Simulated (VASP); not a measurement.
# TaN (Fm-3m) in VASP: notebook, part 2 of 2

VASP 6.6.1. Earlier steps stand in the parts before.

### 3 Relaxation of cell and atoms, LDA

This run uses another cell than the first one, of 10.28 Å³/atom.

Input file INCAR:

```
PREC = Accurate
ENCUT = 600
EDIFF = 1E-7
ISMEAR = 0
SIGMA = 0.1
LREAL = F
LASPH = T
NELM = 120
ALGO = Normal
ISIF = 3
LWAVE = F
LCHARG = F
GGA = CA
IBRION = 2
NSW = 100
EDIFFG = -0.002
GGA_COMPAT = F
NELMIN = 4
```

Input file KPOINTS:

```
Automatic mesh
0
Gamma
  16 16 16
```

Input file POSCAR:

```
TaN
1.0
    0.0000000000      2.1745075065      2.1745075065
    2.1745075065      0.0000000000      2.1745075065
    2.1745075065      2.1745075065      0.0000000000
Ta N
1 1
Direct
    0.5000000000      0.5000000000      0.5000000000
    0.0000000000      0.0000000000      0.0000000000
```

Potentials or basis: VASP PAW LDA potentials, release 64 (Ta_pv, N).

Launch:

```
cat potpaw_LDA.64/Ta_pv/POTCAR potpaw_LDA.64/N/POTCAR > POTCAR
mpirun -np 1 vasp_std > vasp.out
```

OUTCAR:

```text
PREC = Accurate
   ENCUT = 600
   EDIFF = 1E-7
   ISMEAR = 0
   LREAL = F
   LASPH = T
   NELM = 120
   ISIF = 3
   GGA = CA
   IBRION = 2
   NSW = 100
   EDIFFG = -0.002
   NELMIN = 4

 ion  position               nearest neighbor table
   1  0.500  0.500  0.500-   2 2.17   2 2.17   2 2.17   2 2.17   2 2.17   2 2.17
   2  0.000  0.000  0.000-   1 2.17   1 2.17   1 2.17   1 2.17   1 2.17   1 2.17

  LATTYP: Found a face centered cubic cell.
 ALAT       =     4.3490150130

  Lattice vectors:

 A1 = (   0.0000000000,   2.1745075065,   2.1745075065)
 A2 = (   2.1745075065,   0.0000000000,   2.1745075065)
 A3 = (   2.1745075065,   2.1745075065,   0.0000000000)

Analysis of symmetry for initial positions (statically):
=====================================================================
 Subroutine PRICEL returns:
 Original cell was already a primitive cell.

 Routine SETGRP: Setting up the symmetry group for a
 face centered cubic supercell.

 Subroutine GETGRP returns: Found 48 space group operations
 (whereof 48 operations were pure point group operations)
 out of a pool of 48 trial point group operations.

The static configuration has the point symmetry O_h .

Analysis of symmetry for dynamics (positions and initial velocities):
=====================================================================
[... 170 lines left out ...]
  external PRESSURE =      18.6584110 kB  Pullay stress =       0.0000000 kB
[... 59 lines left out ...]
--------------------------------------- Ionic step        3  -------------------------------------------

 number of electron      16.0000001 magnetization

 Free energy of the ion-electron system (eV)
  ---------------------------------------------------
  ext. energy  EPLUGINS =         0.00000000
  ---------------------------------------------------
  free energy    TOTEN  =       -24.14887946 eV

  energy without entropy =      -24.14333860  energy(sigma->0) =      -24.14610903

 E-fermi :   9.7196     XC(G=0): -13.8166

 val. band max:        9.7078691294   @ k =  -0.3125   0.3750   0.1875
 cond. band min:       9.7263309042   @ k =  -0.3125   0.3125   0.1250
 fundamental gap:      0.0184617747
 Fermi energy:         9.7195577601

 k-point     1 :       0.0000    0.0000    0.0000
  band No.  band energies     occupation
      1     -25.7767      2.00000
      2     -25.7767      2.00000
      3     -25.7767      2.00000
      4      -9.1136      2.00000
      5       5.8788      2.00000
      6       5.8788      2.00000
      7       5.8788      2.00000
      8       7.5158      2.00000
      9       7.5158      2.00000
     10       7.5158      2.00000
     11       9.7322      0.85781
     12       9.7322      0.85781
[... 331 lines left out ...]
 k-point    24 :      -0.0625    0.0625    0.0000
  band No.  band energies     occupation
      1     -25.8726      2.00000
      2     -25.8018      2.00000
      3     -25.7789      2.00000
      4      -8.8452      2.00000
      5       4.6444      2.00000
      6       4.9340      2.00000
      7       5.2981      2.00000
      8       7.6963      2.00000
      9       7.9438      2.00000
     10       8.2554      2.00000
     11      10.2053      0.00000
     12      11.0835      0.00000

 [... further k-points ...]
[... 5 lines left out ...]
  --------------------------------------------------------------------------------------
  -------------------------------------------------------------------------------------
  Total       -0.0006113     -0.0006113     -0.0006113      0.0000000      0.0000000      0.0000000
  in kB       -0.0473918     -0.0473918     -0.0473918      0.0000000      0.0000000      0.0000000
  external PRESSURE =      -0.0473918 kB  Pullay stress =       0.0000000 kB
[... 17 lines left out ...]
  FREE ENERGIE OF THE ION-ELECTRON SYSTEM (eV)
  ---------------------------------------------------
  free  energy   TOTEN  =       -24.1488794624 eV

  energy  without entropy=      -24.1433385959  energy(sigma->0) =      -24.14610903

 reached required accuracy - stopping structural energy minimisation
```

OSZICAR:

```text
N       E                     dE             d eps       ncg     rms          rms(c)
DAV:   1     0.954034985138E+02    0.95403E+02   -0.10075E+04  3480   0.158E+03
DAV:   2    -0.232471674080E+02   -0.11865E+03   -0.11221E+03  4012   0.356E+02
[... 22 lines left out ...]
DAV:   1    -0.241593394690E+02   -0.14107E-01   -0.36156E-01  3496   0.803E+00    0.116E+00
DAV:   2    -0.241510761243E+02    0.82633E-02   -0.11167E-02  3724   0.123E+00    0.471E-01
DAV:   3    -0.241488662342E+02    0.22099E-02   -0.64669E-03  3984   0.949E-01    0.836E-02
DAV:   4    -0.241488749180E+02   -0.86838E-05   -0.64621E-05  4184   0.924E-02    0.476E-02
DAV:   5    -0.241488791874E+02   -0.42694E-05   -0.17383E-05  4372   0.414E-02    0.702E-03
DAV:   6    -0.241488794678E+02   -0.28041E-06   -0.69169E-07  4292   0.870E-03    0.305E-03
DAV:   7    -0.241488794624E+02    0.54554E-08   -0.12126E-07  2452   0.289E-03
   3 F= -.24148879E+02 E0= -.24146109E+02  d E =-.590770E-03
```

Run time: 1.7 min. Hardware: 1 thread of Intel Xeon 8481C, shared host; peak memory 0.19 GiB.

What came out:

| Property | Result |
| --- | --- |
| Free energy | -24.1489 eV |
| Relaxed volume | 10.33 Å³/atom |
| Relaxed cell | a = 3.080 Å, b = 3.080 Å, c = 3.080 Å, α = 60.00°, β = 60.00°, γ = 60.00° |
| Space group after relaxing (to 0.1 Å) | Fm-3m (No. 225) |
| Energy gained by relaxing | 0.3 meV/atom |
| Ionic steps | 3 |
| Pressure after relaxing | 0.0 GPa |
| Band gap on the k mesh | zero (bands 8 and 9 overlap by 4.18 eV) |

The path:
```
step  energy change (eV)  largest force (eV/Å)  pressure (GPa)  volume (Å³)
   1              0.0000                0.0000            1.87        20.56
   2              0.0031                0.0000           -4.51        20.92
   3             -0.0006                0.0000            0.00        20.67
```

Final structure:
```
CELL_PARAMETERS angstrom
0.00000 2.17811 2.17811
2.17811 0.00000 2.17811
2.17811 2.17811 0.00000
ATOMIC_POSITIONS crystal
Ta 0.50000 0.50000 0.50000
N 0.00000 0.00000 0.00000
```

Levels at points of the mesh, in eV from the Fermi level:
```
           k point  band 5  band 6  band 7  band 8  band 9  band 10  band 11  band 12
(0.00, 0.00, 0.00)   -3.84   -3.84   -3.84   -2.20   -2.20    -2.20     0.01     0.01
(0.50, 0.00, 0.00)  -10.56   -7.77   -7.77    1.98    1.98     2.10     4.06     7.82
(0.50, 0.50, 0.00)   -6.58   -5.66   -4.62   -4.62    2.15     3.70     3.70     4.94
```

Caveat: the highest band is partly filled, so the run has too few bands; spin-orbit coupling is left out, which moves the levels of the heavy elements.

### 4 Single point, LDA

This run uses another cell than the first one, of 10.28 Å³/atom.

Input file INCAR:

```
SYSTEM = TaN
  PREC = Accurate
  ENCUT = 600
  EDIFF = 1E-6
  ISMEAR = 0
  SIGMA = 0.1
  LREAL = .FALSE.
  LASPH = .TRUE.
  NELM = 120
  ALGO = Normal
  ISIF = 2
  LWAVE = .FALSE.
  LCHARG = .TRUE.
  LELF = .TRUE.
  LVHAR = .TRUE.
  NBANDS = 15
  GGA_COMPAT = .FALSE.
```

Input file KPOINTS:

```
Automatic mesh
0
G
  8 8 8
  0 0 0
```

POSCAR is that of step 3.

Launch:

```
cat potpaw_LDA.64/Ta_pv/POTCAR potpaw_LDA.64/N/POTCAR > POTCAR
mpirun -np 1 vasp_std > vasp.out
```

It took 13 s on 1 thread of Intel Xeon (Emerald Rapids), shared host; peak memory 0.15 GiB.

Results (log left out):

```yaml
Free_energy: -24.1256 eV
Pressure: 2.0 GPa
Band_gap_on_the_k_mesh: zero (bands 8 and 9 overlap by 4.21 eV)
```

Levels at points of the mesh, in eV from the Fermi level:
```tsv
k point	band 4	band 5	band 6	band 7	band 8	band 9	band 10	band 11	band 12	band 13
(0.00, 0.00, 0.00)	-18.93	-3.91	-3.91	-3.91	-2.27	-2.27	-2.27	-0.04	-0.04	1.98
(0.50, 0.00, 0.00)	-15.60	-10.66	-7.86	-7.86	1.94	1.94	2.06	4.01	7.82	7.82
(0.50, 0.50, 0.00)	-17.65	-6.65	-5.75	-4.69	-4.69	2.12	3.68	3.68	4.94	7.12
```

Caveat: spin-orbit coupling is left out, which moves the levels of the heavy elements.

### 5 The runs side by side

| task | cell | k mesh | gap on the mesh (eV) | pressure (GPa) |
| --- | --- | --- | --- | --- |
| single point | a = 3.127 Å, angles 60.0°, 2 atoms | 8 × 8 × 8 | none | -15.3 |
| relaxation of cell and atoms | relaxed from a = 3.075 Å, angles 60.0°, 2 atoms | 16 × 16 × 16 | none | 0.0 |
| single point | a = 3.075 Å, angles 60.0°, 2 atoms | 8 × 8 × 8 | none | 2.0 |

Alike in all rows: level LDA; potentials or basis VASP PAW LDA potentials, release 64 (Ta_pv, N); no spin polarisation; cutoff (eV) 600; smearing gaussian 0.1 eV.

Caveats: spin-orbit coupling is left out, which moves the levels of the heavy elements; the cell stands under tension (at least some runs); the highest band is partly filled, so the run has too few bands (at least some runs).

Total energies depend on the potentials used, so only differences within one code and one set of settings carry meaning.

The gap in the log of VASP goes by the Fermi energy; the results here count the filled bands.